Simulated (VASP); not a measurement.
Input of a VASP 6.6.1 run:

The input INCAR:

```
PREC = Accurate ; ENCUT = 500
EDIFF = 1E-6 ; ISMEAR = 0
SIGMA = 0.05 ; LREAL = False
LASPH = True ; NELM = 120
ALGO = Normal ; ISIF = 2
LWAVE = False ; LCHARG = False
GGA = PE ; NBANDS = 16
GGA_COMPAT = False
```

The input KPOINTS:

```
regular mesh
0
Gamma
  10 10 10
```

Contents of POSCAR:

```
CdSe
1.0
    0.0000000000      2.8685555978      2.8685555978
    2.8685555978      0.0000000000      2.8685555978
    2.8685555978      2.8685555978      0.0000000000
Cd Se
1 1
Direct
    0.0000000000      0.0000000000      0.0000000000
    0.5000000000      0.5000000000      0.5000000000
```

Potentials or basis: VASP PAW PBE potentials, release 64 (Cd, Se).

Run with:

```bash
$ cat potpaw_PBE.64/Cd/POTCAR potpaw_PBE.64/Se/POTCAR > POTCAR
$ mpirun -np 1 vasp_std > vasp.out
```

(1) What does it give for the pressure?

(2) Estimate the band gap on the k mesh.

## Answers

(1) 0.3 GPa.

(2) zero (bands 9 and 10 overlap by 0.45 eV).

Caveat: semilocal functionals underestimate gaps, and a narrow one can read as zero.

The PBE single point behind this (2 atoms in its input) took 22 s on one MPI rank of Intel Xeon Platinum 8488C (Sapphire Rapids). The host was shared with other jobs, which can slow a run.
